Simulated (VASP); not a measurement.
# Ti2H3 (P-6m2) in VASP: a series of runs, part 2 of 2

VASP 6.6.1.

### 3 Single point, PBE

This run uses another cell than the first one, of 10.35 Å³/atom.

INCAR reads:

```
ALGO = Normal
EDIFF = 1E-6
ENCUT = 500
GGA = PE
GGA_COMPAT = F
ISIF = 2
ISMEAR = 0
LASPH = T
LCHARG = F
LREAL = F
LWAVE = F
NBANDS = 22
NELM = 120
PREC = Accurate
SIGMA = 0.1
```

KPOINTS reads:

```
k-points
0
Gamma
  6 6 4
```

POSCAR reads:

```
Ti2H3
1.0
    3.2170608200      0.0000000000      0.0000000000
   -1.6085304100      2.7860564000      0.0000000000
    0.0000000000      0.0000000000      5.7759935600
Ti H
2 3
Direct
    0.6666666700      0.3333333300      0.0000000000
    0.3333333300      0.6666666700      0.5000000000
    0.0000000000      0.0000000000      0.8028670500
    0.0000000000      0.0000000000      0.1971329500
    0.0000000000      0.0000000000      0.5000000000
```

Potentials or basis: VASP PAW PBE potentials, release 64 (Ti_sv, H).

The run is started by

```bash
cat potpaw_PBE.64/Ti_sv/POTCAR potpaw_PBE.64/H/POTCAR > POTCAR
mpirun -np 1 vasp_std > vasp.out
```

OUTCAR:

```text
EDIFF = 1E-6
   ENCUT = 500
   GGA = PE
   ISIF = 2
   ISMEAR = 0
   LASPH = T
   LREAL = F
   NELM = 120
   PREC = Accurate

 ion  position               nearest neighbor table
   1  0.667  0.333  0.000-
   2  0.333  0.667  0.500-   5 1.86   5 1.86   5 1.86
   3  0.000  0.000  0.803-
   4  0.000  0.000  0.197-
   5  0.000  0.000  0.500-   2 1.86   2 1.86   2 1.86

  LATTYP: Found a hexagonal cell.
 ALAT       =     3.2170608200
 C/A-ratio  =     1.7954256643

  Lattice vectors:

 A1 = (   3.2170608200,   0.0000000000,   0.0000000000)
 A2 = (  -1.6085304100,   2.7860564000,   0.0000000000)
 A3 = (   0.0000000000,   0.0000000000,   5.7759935600)

Analysis of symmetry for initial positions (statically):
=====================================================================
 Subroutine PRICEL returns:
 Original cell was already a primitive cell.

 Routine SETGRP: Setting up the symmetry group for a
 hexagonal supercell.

 Subroutine GETGRP returns: Found 12 space group operations
 (whereof 12 operations were pure point group operations)
 out of a pool of 24 trial point group operations.

The static configuration has the point symmetry D_3h.

Analysis of symmetry for dynamics (positions and initial velocities):
=====================================================================
 Subroutine PRICEL returns:
 Original cell was already a primitive cell.

 Routine SETGRP: Setting up the symmetry group for a
 hexagonal supercell.

 Subroutine GETGRP returns: Found 12 space group operations
 (whereof 12 operations were pure point group operations)
 out of a pool of 24 trial point group operations.

The dynamic configuration has the point symmetry D_3h.

 Subroutine INISYM returns: Found 12 space group operations
 (whereof 12 operations are pure point group operations),
 and found     1 'primitive' translations

----------------------------------------------------------------------------------------

                                     Primitive cell

  volume of cell :      51.7697

  direct lattice vectors                    reciprocal lattice vectors
     3.217060820  0.000000000  0.000000000     0.310842740  0.179465139  0.000000000
    -1.608530410  2.786056400  0.000000000     0.000000000  0.358930279  0.000000000
     0.000000000  0.000000000  5.775993560     0.000000000  0.000000000  0.173130387

  length of vectors
     3.217060820  3.217060824  5.775993560     0.358930279  0.358930279  0.173130387

  position of ions in fractional coordinates (direct lattice)
     0.666666670  0.333333330  0.000000000
     0.333333330  0.666666670  0.500000000
     0.000000000  0.000000000  0.802867050
     0.000000000  0.000000000  0.197132950
     0.000000000  0.000000000  0.500000000

  ion indices of the primitive-cell ions
   primitive index   ion index
                 1           1
                 2           2
                 3           3
                 4           4
                 5           5

----------------------------------------------------------------------------------------

 KPOINTS: k-points

Automatic generation of k-mesh.
 Grid dimensions read from file:
 generate k-points for:    6    6    4

 Generating k-lattice:

  Cartesian coordinates                     Fractional coordinates (reciprocal lattice)
     0.051807123  0.029910857  0.000000000     0.166666667  0.000000000  0.000000000
     0.000000000  0.059821713  0.000000000     0.000000000  0.166666667  0.000000000
     0.000000000  0.000000000  0.043282597     0.000000000  0.000000000  0.250000000

  Length of vectors
     0.059821713  0.059821713  0.043282597

  Shift w.r.t. Gamma in fractional coordinates (k-lattice)
     0.000000000  0.000000000  0.000000000

 Subroutine IBZKPT returns following result:
 ===========================================

 Found     21 irreducible k-points:

 Following reciprocal coordinates:
            Coordinates               Weight
  0.000000  0.000000  0.000000      1.000000
  0.166667 -0.000000  0.000000      6.000000
  0.333333  0.000000  0.000000      6.000000
  0.500000  0.000000  0.000000      3.000000
  0.166667  0.166667  0.000000      6.000000
  0.333333  0.166667  0.000000     12.000000
[... 13 lines left out ...]
  0.333333  0.166667  0.500000     12.000000
  0.333333  0.333333  0.500000      2.000000
   k-points           NKPTS =     21   k-points in BZ     NKDIM =     21   number of bands    NBANDS=     22
   number of dos      NEDOS =    301   number of ions     NIONS =      5
   total plane-waves  NPLWV =  24192
   dimension x,y,z NGX =    24 NGY =   24 NGZ =   42
   dimension x,y,z NGXF=    48 NGYF=   48 NGZF=   84
   ions per type =               2   3
   NGX,Y,Z   is equivalent  to a cutoff of  12.40, 12.40, 12.09 a.u.
   NGXF,Y,Z  is equivalent  to a cutoff of  24.80, 24.80, 24.18 a.u.
 SYSTEM =  unknown system
   PREC   = accura    normal or accurate (medium, high low for compatibility)
   ISTART =      0    job   : 0-new  1-cont  2-samecut
   ICHARG =      2    charge: 1-file 2-atom 10-const
   ISPIN  =      1    spin polarized calculation?
   LNONCOLLINEAR =      F non collinear calculations
   LSORBIT =      F    spin-orbit coupling
   LASPH  =      T    aspherical Exc in radial PAW
   ENCUT  =  500.0 eV  36.75 Ry    6.06 a.u.   5.87  5.87 10.53*2*pi/ulx,y,z
   NELM   =    120;   NELMIN=  2; NELMDL= -5     # of ELM steps
   EDIFF  = 0.1E-05   stopping-criterion for ELM
   LREAL  =      F    real-space projection
   EDIFFG = 0.1E-04   stopping-criterion for IOM
   NSW    =      0    number of steps for IOM
   IBRION =     -1    ionic relax: 0-MD 1-quasi-New 2-CG
   NFREE  =      0    steps in history (QN), initial steepest desc. (CG)
   ISIF   =      2    stress and relaxation
   ISYM   =      2    0-nonsym 1-usesym 2-fastsym
   POTIM  = 0.5000    time-step for ionic-motion
   TEBEG  =    0.0;   TEEND  =   0.0 temperature during run
   PSTRESS=    0.0 pullay stress
   NELECT =      27.0000    total number of electrons
   NUPDOWN=      -1.0000    fix difference up-down
   EMIN   =  10.00;   EMAX   =-10.00  energy-range for DOS
   EFERMI =   0.00;   METHOD = LEGACY
   ISMEAR =     0;   SIGMA  =   0.10  broadening in eV -4-tet -1-fermi 0-gaus
   EFERMI_NEDOS =   21; number of points for ismear=-14 and -15
   IALGO  =     38    algorithm
   IMIX   =      4    mixing-type and parameters
     AMIX     =   0.40;   BMIX     =  1.00
     AMIX_MAG =   1.60;   BMIX_MAG =  1.00
  volume/ion in A,a.u.               =      10.35        69.87
  Fermi-wavevector in a.u.,A,eV,Ry     =   1.317763  2.490212 23.626524  1.736501
  Thomas-Fermi vector in A             =   2.447781
   LORBIT       =      0    0 simple, 1 ext, 2 COOP (PROOUT), +10 PAW based schemes
   GGA     = PE    functional components
   LHFCALC =     F    Hartree Fock is set to
   AEXX    =    0.0000 exact exchange contribution
   IVDW    =     0    specifies the selected vdW correction
   LEPSILON=     F    determine dielectric tensor
   LRPA    =     F    only Hartree local field effects (RPA)
 non-spin polarized calculation
 Gauss-broadening in eV      SIGMA  =   0.10
  energy-cutoff  :      500.00
  volume of cell :       51.77
 maximum number of plane-waves:      1338
 NGX is ok and might be reduce to    24
   NGX = 11   NGY = 11   NGZ = 21

 number of electron      27.0000002 magnetization

 Free energy of the ion-electron system (eV)
  ---------------------------------------------------
  ext. energy  EPLUGINS =         0.00000000
  ---------------------------------------------------
  free energy    TOTEN  =       -25.88570494 eV

  energy without entropy =      -25.86620791  energy(sigma->0) =      -25.87595643

 E-fermi :   5.5011     XC(G=0): -10.5558

 val. band max:        5.4962380974   @ k =   0.3333   0.1667   0.0000
 cond. band min:       5.5261009040   @ k =   0.1667  -0.0000   0.2500
 fundamental gap:      0.0298628066
 Fermi energy:         5.5011342944

 k-point     1 :       0.0000    0.0000    0.0000
  band No.  band energies     occupation
      1     -51.8231      2.00000
      2     -51.7102      2.00000
      3     -28.2154      2.00000
      4     -27.9765      2.00000
      5     -27.8719      2.00000
      6     -27.8719      2.00000
[... 499 lines left out ...]
      6     -27.9450      2.00000
[... 14 lines left out ...]
     21       9.6182      0.00000
     22       9.7203      0.00000

------------------------ aborting loop because EDIFF is reached ----------------------------------------

  FORCE on cell =-STRESS in cart. coord.  units (eV):
  Direction    XX          YY          ZZ          XY          YZ          ZX
  --------------------------------------------------------------------------------------
  -------------------------------------------------------------------------------------
  Total       -6.6830087     -6.6830087     -4.1533670      0.0000000      0.0000000     -0.0000000
  in kB     -206.8267616   -206.8267622   -128.5390277      0.0000000      0.0000000     -0.0000000
  external PRESSURE =    -180.7308505 kB  Pullay stress =       0.0000000 kB

 VOLUME and BASIS-vectors are now :
 -----------------------------------------------------------------------------
  energy-cutoff  :      500.00
  volume of cell :       51.77
      direct lattice vectors                 reciprocal lattice vectors
     3.217060820  0.000000000  0.000000000     0.310842740  0.179465139  0.000000000
    -1.608530410  2.786056400  0.000000000     0.000000000  0.358930279  0.000000000
     0.000000000  0.000000000  5.775993560     0.000000000  0.000000000  0.173130387

 POSITION                                       TOTAL-FORCE (eV/Angst)
 -----------------------------------------------------------------------------------
      1.60853      0.92869      0.00000        -0.000000      0.000000      0.000000
     -0.00000      1.85737      2.88800         0.000000     -0.000000      0.000000
      0.00000      0.00000      4.63735        -0.000000      0.000000      0.592911
      0.00000      0.00000      1.13864        -0.000000      0.000000     -0.592911
      0.00000      0.00000      2.88800        -0.000000      0.000000      0.000000
 -----------------------------------------------------------------------------------
    total drift:                               -0.000000      0.000000      0.000000

  FREE ENERGIE OF THE ION-ELECTRON SYSTEM (eV)
  ---------------------------------------------------
  free  energy   TOTEN  =       -25.8857049422 eV

  energy  without entropy=      -25.8662079098  energy(sigma->0) =      -25.87595643
```

OSZICAR:

```text
N       E                     dE             d eps       ncg     rms          rms(c)
DAV:   1     0.289980126546E+03    0.28998E+03   -0.13506E+04   924   0.135E+03
DAV:   2     0.140461347456E+01   -0.28858E+03   -0.28160E+03   942   0.426E+02
DAV:   3    -0.290587674765E+02   -0.30463E+02   -0.30085E+02  1690   0.117E+02
DAV:   4    -0.308875914884E+02   -0.18288E+01   -0.18237E+01  1160   0.281E+01
DAV:   5    -0.310056797747E+02   -0.11809E+00   -0.11808E+00  1382   0.503E+00    0.142E+01
DAV:   6    -0.259824857214E+02    0.50232E+01   -0.18813E+01  1136   0.378E+01    0.330E+00
DAV:   7    -0.265927959457E+02   -0.61031E+00   -0.66028E+00  1480   0.137E+01    0.732E+00
DAV:   8    -0.258975102068E+02    0.69529E+00   -0.30915E+00  1262   0.854E+00    0.146E+00
DAV:   9    -0.258845382033E+02    0.12972E-01   -0.80154E-02  1208   0.198E+00    0.607E-01
DAV:  10    -0.258854386470E+02   -0.90044E-03   -0.15320E-02  1254   0.102E+00    0.176E-01
DAV:  11    -0.258857458052E+02   -0.30716E-03   -0.21002E-03  1262   0.382E-01    0.616E-02
DAV:  12    -0.258857146812E+02    0.31124E-04   -0.25389E-04  1234   0.150E-01    0.167E-02
DAV:  13    -0.258857066005E+02    0.80807E-05   -0.26693E-05  1344   0.532E-02    0.661E-03
DAV:  14    -0.258857050353E+02    0.15652E-05   -0.23775E-06   950   0.133E-02    0.244E-03
DAV:  15    -0.258857049422E+02    0.93115E-07   -0.39832E-07   714   0.546E-03
   1 F= -.25885705E+02 E0= -.25875956E+02  d E =-.194970E-01
```

stdout:

```text
POSCAR found type information on POSCAR TiH
 POSCAR found :  2 types and       5 ions
 scaLAPACK will be used
 LDA part: xc-table for (Slater+PW92), standard interpolation
 POSCAR, INCAR and KPOINTS ok, starting setup
 FFT: planning ... GRIDC
 FFT: planning ... GRID_SOFT
 FFT: planning ... GRID
 WAVECAR not read
 entering main loop
```

It took 36 s on 1 thread of Intel Xeon 8481C, shared host; peak memory 0.16 GiB.

What came out:

```
Free energy            : -25.8857 eV
Pressure               : -18.1 GPa
Largest force          : 0.593 eV/Å
Band gap on the k mesh : zero (an odd number of electrons rules out a gap without spin polarisation)
```

Forces on the atoms (eV/Å):
```
Ti   0.000  0.000  0.000
Ti   0.000  0.000  0.000
H    0.000  0.000  0.593
H    0.000  0.000 -0.593
H    0.000  0.000  0.000
```

Stress tensor (GPa, compression positive):
```
-20.68   0.00   0.00
  0.00 -20.68   0.00
  0.00   0.00 -12.85
```

Caveat: the k points lie up to 0.38 Å⁻¹ apart, too coarse for converged energies and pressures of a metal; an odd number of electrons without spin polarisation forces a metal; a magnetic or distorted state may lie lower.

The gap in the log of VASP goes by the Fermi energy; the results here count the filled bands.